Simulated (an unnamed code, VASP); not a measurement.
# One calculation of Cr, two programs

The input POSCAR:

```
Cr
1.0
    2.9688993551      0.0000000000      0.0000000000
    0.0000000000      2.9688993551      0.0000000000
    0.0000000000      0.0000000000      2.9688993551
Cr
2
Direct
    0.0000000000      0.0000000000      0.0000000000
    0.5000000000      0.5000000000      0.5000000000
```

INCAR.step1

```
  PREC = Accurate
  ENCUT = 600
  ISMEAR = 0
  SIGMA = 0.1
  LREAL = False
  LASPH = True
  NELM = 150
  ISPIN = 2
  MAGMOM = -2.73 2.73
  LMAXMIX = 4
  GGA = PE
  ALGO = Normal
  EDIFF = 1E-4
  LWAVE = True
  LCHARG = False
```

Contents of INCAR.step2:

```
  PREC = Accurate
  ENCUT = 600
  EDIFF = 1E-6
  ISMEAR = 0
  SIGMA = 0.1
  LREAL = False
  LASPH = True
  NELM = 150
  ALGO = Normal
  ISIF = 3
  LWAVE = False
  LCHARG = False
  ISPIN = 2
  MAGMOM = -2.73 2.73
  LORBIT = 11
  LMAXMIX = 4
  METAGGA = R2SCAN
  LMIXTAU = True
  IBRION = 2
  NSW = 100
  EDIFFG = -0.005
  ISTART = 1
```

Contents of KPOINTS:

```
regular mesh
0
Gamma
  14 14 14
```

Input for the unnamed code:

```yaml
crystal:
  lattice:
    - [2.9688993551, 0.0, 0.0]
    - [0.0, 2.9688993551, 0.0]
    - [0.0, 0.0, 2.9688993551]
  atoms:
    - { symbol: Cr, position: [0.0, 0.0, 0.0], spin: -2.73 }
    - { symbol: Cr, position: [0.5, 0.5, 0.5], spin: 2.73 }
basis:
  ecutwfc: 500
kpoints:
  mp_grid: { grid: [14, 14, 14] }
hamiltonian:
  xc: r2scan
scf:
  occupations: { method: gaussian, width: 0.1 }
output:
  forces: true
  stress: true
  eigenvalues: true
  populations: true
magnetization:
  spin_polarized: true
relax:
  adjacent_minimum: "off"
  f_tol: 0.005
  max_steps: 80
  cell: { stress_tol: 0.05 }
```

Alike in both runs: task relaxation of cell and atoms; functional r2SCAN; k mesh 14 × 14 × 14; occupations gaussian, width 0.1 eV; collinear spin.

|  | VASP | unnamed code |
| --- | --- | --- |
| version | VASP 6.6.1 | unnamed code |
| potentials or method | VASP PAW PBE potentials, release 64 (Cr_pv) | scalar-relativistic, plane waves, PAW |
| plane-wave cutoff (eV) | 600 | 500 |
| valence electrons in the cell | 24 | 28 |

The unnamed code gave:

| Quantity | Value |
| --- | --- |
| gap on the k mesh at the Fermi level, each at its own relaxed structure (eV) | none |
| net moment per atom (μB) | 0.00 |
| size of the moment on the site where the two differ most (μB) | 2.50 |
| relaxed volume (Å³/atom) | 12.96 |
| relaxed length of the cell vector where the two differ most in proportion (Å) | 2.959 |

**Question.** Estimate VASP's values.

**Answer.** gap on the k mesh at the Fermi level, each at its own relaxed structure (eV): none; net moment per atom (μB): 0.00; size of the moment on the site where the two differ most (μB): 2.68; relaxed volume (Å³/atom): 13.00; relaxed length of the cell vector where the two differ most in proportion (Å): 2.962.

VASP's potentials were made for PBE, not for r2SCAN. Site moments also hang on the region over which each program counts them. A gap of «none» marks a metal or a gap that the smearing closes. VASP's potentials hold 24 valence electrons a cell and the unnamed code's 28, so a difference there can come from the potentials and not from the codes.
